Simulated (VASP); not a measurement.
# AgI (P1) in VASP: relaxation of the atoms with rSCAN

Aim: the relaxation of the atoms of AgI with rSCAN.

Everything below comes from runs of VASP 6.6.1. Logs are shortened: lines on timing, memory, paths and dates and some standing lists are left out, and cuts for length are marked.

## (1) The cell of the first run

The typed cell holds 4 atoms: a = 4.590 Å, b = 4.590 Å, c = 7.520 Å, α = 90.00°, β = 90.00°, γ = 120.00°.

## (2) Relaxation of the atoms, rSCAN (atoms moved at random)

INCAR reads:

```
METAGGA = RSCAN
ISMEAR = 0
SIGMA = 0.03
LWAVE = False
LCHARG = False
ISIF = 2
NSW = 120
PREC = Accurate
LASPH = True
LREAL = False
ALGO = Normal
EDIFF = 1E-7
NELM = 120
GGA_COMPAT = False
IBRION = 2
EDIFFG = -0.002
NELMIN = 4
ENCUT = 500
EFERMI = MIDGAP
LMIXTAU = True
KPAR = 8
```

KPOINTS reads:

```
Automatic mesh
0
Gamma
  6 6 3
  0 0 0
```

POSCAR reads:

```
AgI
1.0
    4.5900000000      0.0000000000      0.0000000000
   -2.2950000000      3.9750566034      0.0000000000
    0.0000000000      0.0000000000      7.5200000000
I Ag
2 2
Direct
    0.3223660000      0.6544240000      0.5005780000
    0.6876290000      0.3036710000      0.0061610000
    0.3405600000      0.6643090000      0.1450500000
    0.6572140000      0.3413280000      0.6194920000
```

Potentials or basis: VASP PAW PBE potentials, release 64 (I, Ag).

Run with:

```
cat potpaw_PBE.64/I/POTCAR potpaw_PBE.64/Ag/POTCAR > POTCAR
mpirun -np 8 vasp_std > vasp.out
```

OUTCAR:

```text
METAGGA = RSCAN
   ISMEAR = 0
   ISIF = 2
   NSW = 120
   PREC = Accurate
   LASPH = True
   LREAL = False
   EDIFF = 1E-7
   NELM = 120
   IBRION = 2
   EDIFFG = -0.002
   NELMIN = 4
   ENCUT = 500
   EFERMI = MIDGAP

 ion  position               nearest neighbor table
   1  0.322  0.654  0.501-   3 2.67   4 2.73   4 2.79   4 2.87
   2  0.688  0.304  0.006-   3 2.75   3 2.80   4 2.92   3 3.00
   3  0.341  0.664  0.145-   1 2.67   2 2.75   2 2.80   2 3.00
   4  0.657  0.341  0.619-   1 2.73   1 2.79   1 2.87   2 2.92

  LATTYP: Found a hexagonal cell.
 ALAT       =     4.5900000000
 C/A-ratio  =     1.6383442266

  Lattice vectors:

 A1 = (   4.5900000000,   0.0000000000,   0.0000000000)
 A2 = (  -2.2950000000,   3.9750566034,   0.0000000000)
 A3 = (   0.0000000000,   0.0000000000,   7.5200000000)

Analysis of symmetry for initial positions (statically):
=====================================================================
 Subroutine PRICEL returns:
 Original cell was already a primitive cell.

 Routine SETGRP: Setting up the symmetry group for a
 hexagonal supercell.

 Subroutine GETGRP returns: Found  1 space group operations
 (whereof  1 operations were pure point group operations)
 out of a pool of 24 trial point group operations.

The static configuration has the point symmetry C_1 .

Analysis of symmetry for dynamics (positions and initial velocities):
=====================================================================
 Subroutine PRICEL returns:
 Original cell was already a primitive cell.

 Routine SETGRP: Setting up the symmetry group for a
 hexagonal supercell.

 Subroutine GETGRP returns: Found  1 space group operations
 (whereof  1 operations were pure point group operations)
 out of a pool of 24 trial point group operations.

The dynamic configuration has the point symmetry C_1 .

 Subroutine INISYM returns: Found  1 space group operations
 (whereof  1 operations are pure point group operations),
 and found     1 'primitive' translations

----------------------------------------------------------------------------------------

                                     Primitive cell

  volume of cell :     137.2062

  direct lattice vectors                    reciprocal lattice vectors
     4.590000000  0.000000000  0.000000000     0.217864924  0.125784372  0.000000000
    -2.295000000  3.975056603  0.000000000     0.000000000  0.251568745  0.000000000
     0.000000000  0.000000000  7.520000000     0.000000000  0.000000000  0.132978723

  length of vectors
     4.590000000  4.590000000  7.520000000     0.251568745  0.251568745  0.132978723

  position of ions in fractional coordinates (direct lattice)
     0.322366000  0.654424000  0.500578000
     0.687629000  0.303671000  0.006161000
     0.340560000  0.664309000  0.145050000
     0.657214000  0.341328000  0.619492000

  ion indices of the primitive-cell ions
   primitive index   ion index
                 1           1
                 2           2
                 3           3
                 4           4

----------------------------------------------------------------------------------------

 KPOINTS: Automatic mesh

Automatic generation of k-mesh.
 Grid dimensions read from file:
 generate k-points for:    6    6    3

 Generating k-lattice:

  Cartesian coordinates                     Fractional coordinates (reciprocal lattice)
     0.036310821  0.020964062  0.000000000     0.166666667  0.000000000  0.000000000
     0.000000000  0.041928124  0.000000000     0.000000000  0.166666667  0.000000000
     0.000000000  0.000000000  0.044326241     0.000000000  0.000000000  0.333333333

  Length of vectors
     0.041928124  0.041928124  0.044326241

  Shift w.r.t. Gamma in fractional coordinates (k-lattice)
     0.000000000  0.000000000  0.000000000

 Subroutine IBZKPT returns following result:
 ===========================================

 Found     56 irreducible k-points:

 Following reciprocal coordinates:
            Coordinates               Weight
  0.000000  0.000000  0.000000      1.000000
  0.166667 -0.000000  0.000000      2.000000
  0.000000  0.166667  0.000000      2.000000
 -0.166667  0.166667  0.000000      2.000000
  0.333333  0.000000  0.000000      2.000000
  0.000000  0.333333  0.000000      2.000000
[... 16 lines left out ...]
  0.000000  0.166667  0.333333      2.000000
 -0.166667  0.166667  0.333333      2.000000
 [... further k-points ...]
   k-points           NKPTS =     56   k-points in BZ     NKDIM =     56   number of bands    NBANDS=     22
   number of dos      NEDOS =    301   number of ions     NIONS =      4
   total plane-waves  NPLWV =  72576
   dimension x,y,z NGX =    36 NGY =   36 NGZ =   56
   dimension x,y,z NGXF=    72 NGYF=   72 NGZF=  112
   ions per type =               2   2
   NGX,Y,Z   is equivalent  to a cutoff of  13.04, 13.04, 12.38 a.u.
   NGXF,Y,Z  is equivalent  to a cutoff of  26.08, 26.08, 24.76 a.u.
 SYSTEM =  unknown system
   PREC   = accura    normal or accurate (medium, high low for compatibility)
   ISTART =      0    job   : 0-new  1-cont  2-samecut
   ICHARG =      2    charge: 1-file 2-atom 10-const
   ISPIN  =      1    spin polarized calculation?
   LNONCOLLINEAR =      F non collinear calculations
   LSORBIT =      F    spin-orbit coupling
   LASPH  =      T    aspherical Exc in radial PAW
   ENCUT  =  500.0 eV  36.75 Ry    6.06 a.u.   8.37  8.37 13.71*2*pi/ulx,y,z
   NELM   =    120;   NELMIN=  4; NELMDL= -5     # of ELM steps
   EDIFF  = 0.1E-06   stopping-criterion for ELM
   LREAL  =      F    real-space projection
   EDIFFG = -.2E-02   stopping-criterion for IOM
   NSW    =    120    number of steps for IOM
   IBRION =      2    ionic relax: 0-MD 1-quasi-New 2-CG
   NFREE  =      1    steps in history (QN), initial steepest desc. (CG)
   ISIF   =      2    stress and relaxation
   ISYM   =      2    0-nonsym 1-usesym 2-fastsym
   POTIM  = 0.5000    time-step for ionic-motion
   TEBEG  =    0.0;   TEEND  =   0.0 temperature during run

   SCALEE = 1.0000    scale energy and forces
   PSTRESS=    0.0 pullay stress
   NELECT =      36.0000    total number of electrons
   NUPDOWN=      -1.0000    fix difference up-down
   EMIN   =  10.00;   EMAX   =-10.00  energy-range for DOS
   EFERMI =   0.00;   METHOD = MIDGAP
   ISMEAR =     0;   SIGMA  =   0.03  broadening in eV -4-tet -1-fermi 0-gaus
   EFERMI_NEDOS =   21; number of points for ismear=-14 and -15
   IALGO  =     38    algorithm
   IMIX   =      4    mixing-type and parameters
     AMIX     =   0.40;   BMIX     =  1.00
     AMIX_MAG =   1.60;   BMIX_MAG =  1.00
  volume/ion in A,a.u.               =      34.30       231.48
  Fermi-wavevector in a.u.,A,eV,Ry     =   1.048056  1.980538 14.944923  1.098421
  Thomas-Fermi vector in A             =   2.182962
   LORBIT       =      0    0 simple, 1 ext, 2 COOP (PROOUT), +10 PAW based schemes
   METAGGA = RSCAN    functional components
   LHFCALC =     F    Hartree Fock is set to
   AEXX    =    0.0000 exact exchange contribution
   IVDW    =     0    specifies the selected vdW correction
   LEPSILON=     F    determine dielectric tensor
   LRPA    =     F    only Hartree local field effects (RPA)

   CSHIFT  =0.1000    complex shift for real part using Kramers Kronig

   OMEGAMAX=  -1.0    maximum frequency
 conjugate gradient relaxation of ions
 non-spin polarized calculation
 Gauss-broadening in eV      SIGMA  =   0.03
  energy-cutoff  :      500.00
  volume of cell :      137.21
 maximum number of plane-waves:      3526
 NGX is ok and might be reduce to    36
   NGX = 17   NGY = 17   NGZ = 27

--------------------------------------- Ionic step        1  -------------------------------------------

 number of electron      36.0000002 magnetization

 Free energy of the ion-electron system (eV)
  ---------------------------------------------------
  ext. energy  EPLUGINS =         0.00000000
  ---------------------------------------------------
  free energy    TOTEN  =      -168.39545022 eV

  energy without entropy =     -168.39545022  energy(sigma->0) =     -168.39545022

------------------------ aborting loop because EDIFF is reached ----------------------------------------

  FORCE on cell =-STRESS in cart. coord.  units (eV):
  Direction    XX          YY          ZZ          XY          YZ          ZX
  --------------------------------------------------------------------------------------
  -------------------------------------------------------------------------------------
  Total        0.9508381      1.0640034      1.6082103      0.2782598     -0.4547768      0.2916675
  in kB       11.1030763     12.4245244     18.7793077      3.2492805     -5.3104949      3.4058437
  external PRESSURE =      14.1023028 kB  Pullay stress =       0.0000000 kB
[... 95 lines left out ...]
  FREE ENERGIE OF THE ION-ELECTRON SYSTEM (eV)
  ---------------------------------------------------
  free  energy   TOTEN  =      -168.4630986110 eV

  energy  without entropy=     -168.4630986110  energy(sigma->0) =     -168.46309861

[... ionic steps 4 to 25 ...]

--------------------------------------- Ionic step       26  -------------------------------------------

 number of electron      36.0000003 magnetization

------------------------ aborting loop because EDIFF is reached ----------------------------------------

  FORCE on cell =-STRESS in cart. coord.  units (eV):
  Direction    XX          YY          ZZ          XY          YZ          ZX
  --------------------------------------------------------------------------------------
  -------------------------------------------------------------------------------------
  Total        0.9062039      0.8787990      0.8845099      0.0057041     -0.0033814     -0.0018497
  in kB       10.5818763     10.2618654     10.3285524      0.0666073     -0.0394847     -0.0215987
  external PRESSURE =      10.3907647 kB  Pullay stress =       0.0000000 kB
[... 61 lines left out ...]
  energy  without entropy=     -168.4808474200  energy(sigma->0) =     -168.48084742

--------------------------------------- Ionic step       28  -------------------------------------------

 number of electron      36.0000003 magnetization

 Free energy of the ion-electron system (eV)
  ---------------------------------------------------
  ext. energy  EPLUGINS =         0.00000000
  ---------------------------------------------------
  free energy    TOTEN  =      -168.48085309 eV

  energy without entropy =     -168.48085309  energy(sigma->0) =     -168.48085309

 E-fermi :   3.7106     XC(G=0):  -8.9907

 val. band max:        2.8147316820   @ k =   0.0000   0.0000   0.0000
 cond. band min:       4.6063771760   @ k =   0.0000   0.0000   0.0000
 fundamental gap:      1.7916454940
 Fermi energy:         3.7105544290

 k-point     1 :       0.0000    0.0000    0.0000
  band No.  band energies     occupation
      1     -10.3794      2.00000
      2     -10.0762      2.00000
      3      -1.5064      2.00000
      4      -1.4958      2.00000
      5      -1.4930      2.00000
      6      -1.4116      2.00000
[... 574 lines left out ...]
      6      -1.4066      2.00000
[... 14 lines left out ...]
     21       8.2679      0.00000
     22       8.5051      0.00000

 [... further k-points ...]

------------------------ aborting loop because EDIFF is reached ----------------------------------------

  FORCE on cell =-STRESS in cart. coord.  units (eV):
  Direction    XX          YY          ZZ          XY          YZ          ZX
  --------------------------------------------------------------------------------------
  -------------------------------------------------------------------------------------
  Total        0.8926608      0.8896109      0.8871563      0.0002412     -0.0001313     -0.0003170
  in kB       10.4237315     10.3881174     10.3594542      0.0028168     -0.0015332     -0.0037021
  external PRESSURE =      10.3904344 kB  Pullay stress =       0.0000000 kB
[... 19 lines left out ...]
  FREE ENERGIE OF THE ION-ELECTRON SYSTEM (eV)
  ---------------------------------------------------
  free  energy   TOTEN  =      -168.4808530857 eV

  energy  without entropy=     -168.4808530857  energy(sigma->0) =     -168.48085309

 reached required accuracy - stopping structural energy minimisation
```

Run time: 13 min. Hardware: 8 MPI ranks of Intel Xeon 6975P-C (Granite Rapids), shared host; peak memory 0.44 GiB.

What came out:

| Property | Result |
| --- | --- |
| Free energy | -168.4809 eV |
| Energy gained by relaxing | 21.4 meV/atom |
| Ionic steps | 28 |
| Pressure after relaxing | 1.0 GPa |
| Band gap on the k mesh | 1.79 eV |

The path:
| step | energy change (eV) | largest force (eV/Å) | pressure (GPa) |
| --- | --- | --- | --- |
| 1 | 0.0000 | 0.5551 | 1.41 |
| 2 | -0.0359 | 0.3888 | 1.23 |
| 3 | -0.0676 | 0.2462 | 1.06 |
| 4 | -0.0680 | 0.2209 | 1.06 |
| 5 | -0.0755 | 0.1690 | 1.04 |
| 6 | -0.0826 | 0.0763 | 1.03 |
| 7 | -0.0830 | 0.0854 | 1.02 |
| 8 | -0.0830 | 0.0839 | 1.02 |
| 9 | -0.0840 | 0.0355 | 1.02 |
| 10 | -0.0843 | 0.0313 | 1.02 |
| 11 | -0.0845 | 0.0181 | 1.02 |
| 12 | -0.0846 | 0.0122 | 1.02 |
| 13 | -0.0846 | 0.0134 | 1.02 |
| 14 | -0.0847 | 0.0084 | 1.02 |
| 15 | -0.0847 | 0.0087 | 1.02 |
| 16 | -0.0847 | 0.0082 | 1.02 |
| 17 | -0.0848 | 0.0072 | 1.02 |
| 18 | -0.0850 | 0.0136 | 1.03 |
| 19 | -0.0851 | 0.0290 | 1.04 |
| 20 | -0.0851 | 0.0283 | 1.04 |
| 21 | -0.0852 | 0.0264 | 1.04 |
| 22 | -0.0852 | 0.0225 | 1.04 |
| 23 | -0.0853 | 0.0150 | 1.04 |
| 24 | -0.0854 | 0.0100 | 1.04 |
| 25 | -0.0854 | 0.0086 | 1.04 |
| 26 | -0.0854 | 0.0086 | 1.04 |
| 27 | -0.0854 | 0.0053 | 1.04 |
| 28 | -0.0854 | 0.0019 | 1.04 |

Final structure:
```
I Ag
1.0
     4.59000    0.00000    0.00000
    -2.29500    3.97506    0.00000
     0.00000    0.00000    7.52000
I Ag
2 2
Direct
  0.33583 0.65759 0.50483
  0.66804 0.32426 0.00489
  0.33456 0.65755 0.13079
  0.66934 0.32432 0.63077
```

Levels at points of the mesh, in eV from the valence-band top:
```csv
k point,band 16,band 17,band 18,band 19,band 20,band 21
"(0.00, 0.00, 0.00)",-0.07,0.00,0.00,1.79,3.07,6.21
"(0.50, 0.00, 0.00)",-1.82,-1.06,-0.73,3.75,3.93,5.05
"(0.00, 0.50, 0.00)",-1.82,-1.06,-0.72,3.75,3.92,5.05
"(0.50, 0.50, 0.00)",-1.82,-1.06,-0.72,3.76,3.92,5.06
```

Caveat: the cell differs from its parent crystal (atoms moved at random); the PAW data sets were made with another functional, which shifts forces and pressure a little; spin-orbit coupling is left out, which moves the levels of the heavy elements.
